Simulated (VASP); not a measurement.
**Be: relaxation of cell and atoms with PBE**

Be:

```
Be
1.0
     0.00000    2.19000    2.19000
     2.19000    0.00000    2.19000
     2.19000    2.19000    0.00000
Be
2
Direct
  0.00000 0.00000 0.00000
  0.25000 0.25000 0.25000
```

This isn't the form of Be at room conditions, which is hcp.

```
Program                : VASP 6.6.1
Task                   : relaxation of cell and atoms
Functional             : PBE
Potentials or basis    : VASP PAW PBE potentials, release 64 (Be)
Cutoff                 : 600 eV
k mesh                 : 17 × 17 × 17
Occupations            : fermi-dirac, width 0.1 eV
Spin                   : no spin polarisation
Dipole correction      : no
Further INCAR settings : ALGO = Normal; EDIFF = 1e-07; IBRION = 2; EDIFFG = -0.03; NSW = 50; ISIF = 3
```

| Item | Value |
| --- | --- |
| Relaxed volume | 14.68 Å³/atom |
| Relaxed cell | a = 3.463 Å, b = 3.463 Å, c = 3.463 Å, α = 60.00°, β = 60.00°, γ = 60.00° |
| Space group after relaxing (to 0.1 Å) | Fd-3m (No. 227) |
| Energy gained by relaxing | 266.4 meV/atom |
| Ionic steps | 4 |
| Pressure after relaxing | 0.1 GPa |
| Band gap on the k mesh | zero (bands 2 and 3 overlap by 6.20 eV) |

The path:
```tsv
step	energy change (eV)	largest force (eV/Å)	pressure (GPa)	volume (Å³)
1	0.0000	0.0000	25.99	21.01
2	-0.4908	0.0000	5.18	26.63
3	-0.5305	0.0000	1.09	28.73
4	-0.5328	0.0000	0.08	29.37
```

Final structure:
```yaml
crystal:
  lattice:
    - [0.00000, 2.44870, 2.44870]
    - [2.44870, 0.00000, 2.44870]
    - [2.44870, 2.44870, 0.00000]
  atoms:
    - { symbol: Be, position: [0.00000, 0.00000, 0.00000] }
    - { symbol: Be, position: [0.25000, 0.25000, 0.25000] }
```

Levels at points of the mesh, in eV from the Fermi level:
| k point | band 1 | band 2 | band 3 | band 4 | band 5 | band 6 |
| --- | --- | --- | --- | --- | --- | --- |
| (0.00, 0.00, 0.00) | -7.30 | 4.76 | 4.76 | 4.76 | 7.29 | 7.29 |

Wall time 56 s on 1 thread of Intel Xeon 8481C, with other jobs on the host, peak memory 0.17 GiB.

Caveat: the volume moved by over 15 % at a fixed basis, so the end points are rough.
